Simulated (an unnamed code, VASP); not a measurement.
One calculation of Yb, two programs

```
Yb
1.0
     0.00000    2.85282    2.74310
     2.85282    0.00000    2.74310
     2.85282    2.85282    0.00000
Yb
1
Direct
  0.00000 0.00000 0.00000
```

Alike in both runs: functional PBE; k mesh 7 × 7 × 7; occupations fermi-dirac, width 0.05 eV; collinear spin.

```csv
,VASP,unnamed code
version,VASP 6.6.1,unnamed code
potentials or method,"VASP PAW PBE potentials, release 64 (Yb)",unnamed-code PAW
plane-wave cutoff (eV),520,420
valence electrons in the cell,24,24
task,single point,band structure
```

```csv
,VASP,unnamed code,unnamed code less VASP
gap on the k mesh at the Fermi level (eV),none,none,-
pressure (GPa),-0.3,-2.8,-2.46
"traceless stress, the component that is largest in VASP (GPa)",0.09,0.13,+0.034
net moment per atom (μB),0.02,0.00,-0.019
```

A gap of «none» marks a metal or a gap that the smearing closes. The functional is the same, so the differences come from potentials, cutoffs and numerics.

Neither program's run includes spin-orbit coupling.

Time and hardware:

- unnamed code: 6.9 s of wall time on 2 threads of an Arm Neoverse V1, started by `dft run input.yaml --threads 2 --pin off --max-ram 5632MiB --backend cpu --events-out ev --progress --plain --runs-dir out`.

Each run was timed once on a shared host, so it is rough. A time includes anything else that the run computed. The unnamed code was a development build. These times show the scale of the cost.
